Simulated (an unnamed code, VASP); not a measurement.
Ge: VASP beside the unnamed code

The input INCAR:

```
PREC = Accurate
ENCUT = 520
EDIFF = 1E-6
ISMEAR = 0
SIGMA = 0.1
LREAL = F
LASPH = T
NELM = 60
ALGO = Normal
ISIF = 2
LWAVE = F
LCHARG = F
LDIPOL = T
IDIPOL = 3
DIPOL = 0.5 0.5 0.500
NBANDS = 21
```

File KPOINTS:

```
Automatic mesh
0
Gamma
  12 12 1
```

File POSCAR:

```
Ge
1.0
    4.0850000000      0.0000000000      0.0000000000
   -2.0425000000      3.5377137745      0.0000000000
    0.0000000000      0.0000000000     28.0000000000
Ge
2
Direct
    0.3333333333      0.6666666667      0.5025535714
    0.6666666667      0.3333333333      0.4974464286
```

Input for the unnamed code:

```yaml
crystal:
  lattice:
    - [4.085, 0.0, 0.0]
    - [-2.0425, 3.5377137745, 0.0]
    - [0.0, 0.0, 28.0]
  atoms:
    - { symbol: Ge, position: [0.3333333333, 0.6666666667, 0.5025535714] }
    - { symbol: Ge, position: [0.6666666667, 0.3333333333, 0.4974464286] }
  periodic: [true, true, false]
basis:
  ecutwfc: 420
kpoints:
  mp_grid: { grid: [12, 12, 1] }
hamiltonian:
  xc: lda
  pseudopotentials: { kind: paw, paw: { folder: soft_1 } }
scf:
  occupations: { method: gaussian, width: 0.1 }
output:
  forces: true
  stress: true
  eigenvalues: true
```

Alike in both runs: task single point; functional LDA; k mesh 12 × 12 × 1; occupations gaussian, width 0.1 eV; no spin polarisation.

```csv
,VASP,unnamed code
version,VASP 6.6.1,unnamed code
potentials or method,"VASP PAW LDA potentials, release 64 (Ge_d), cutoff 520 eV","scalar-relativistic, plane waves, PAW"
valence electrons in the cell,28,28
```

The unnamed code gave:

| Item | Value |
| --- | --- |
| gap on the k mesh at the Fermi level (eV) | none |
| rms of the force components (eV/Å) | 0.172 |

Q: What did VASP give for the same quantities?

A: gap on the k mesh at the Fermi level (eV): none; rms of the force components (eV/Å): 0.167.

LDA's correlation is that of Perdew and Zunger in VASP and of Perdew and Wang (1992) in the unnamed code. Atom by atom the forces differ by 0.004 eV/Å (rms over components). A gap of «none» marks a metal or a gap that the smearing closes.

Time and hardware:

|  | VASP | unnamed code |
| --- | --- | --- |
| wall time | not given | 6.6 s |
| run on | 1 core | 1 thread |
| processor | AMD EPYC 7R43 (Zen 3) | Arm Neoverse V2 |
| launch command | `mpirun -np 1 vasp_std > vasp.out` | `dft run input.yaml --threads 1 --pin off --max-ram 3072MiB --backend cpu --events-out ev --progress --plain --runs-dir out` |

Each time is that of a single run on a host shared with other jobs, which can slow it. A run may also have computed things that aren't shown. The unnamed code was a development build.
